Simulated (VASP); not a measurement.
A run of VASP 6.6.1 is set up as follows.

File INCAR:

```
ALGO = Normal
EDIFF = 1E-7
ENCUT = 520
GGA = PE
ISIF = 2
ISMEAR = 0
IVDW = 12
LASPH = True
LCHARG = False
LREAL = False
LWAVE = False
NBANDS = 11
NELM = 60
PREC = Accurate
SIGMA = 0.03
```

KPOINTS

```
k-points
0
Gamma
  18 18 18
```

The input POSCAR:

```
C
1.0
    0.0000000000      1.9484628515      3.5560650846
    1.2901718342      0.0000000000      3.5560650846
    1.2901718342      1.9484628515      0.0000000000
C
2
Direct
    0.1666966007      0.8333033993      0.1666966007
    0.8333033993      0.1666966007      0.8333033993
```

Potentials or basis: VASP PAW PBE potentials, release 64 (C).

The run is started by

```sh
$ cat potpaw_PBE.64/C/POTCAR > POTCAR
$ mpirun -np 1 vasp_std > vasp.out
```

(1) Predict the largest force.

(2) Estimate the pressure.

(3) Predict the dispersion energy per atom.

Results:

(1) 3.142 eV/Å.

(2) 26.9 GPa.

(3) -0.140 eV.

Caveat: the stress differs along the axes, from -27 to 109 GPa; forces of over 1 eV/Å act on the atoms, so gaps and moduli don't describe the material at rest.

The PBE+D3(BJ) single point behind this (2 atoms in its input) took 5.6 min of wall time on one MPI rank of Intel Xeon Platinum 8259CL (Skylake/Cascade Lake). The host was shared with other jobs, which can slow a run.
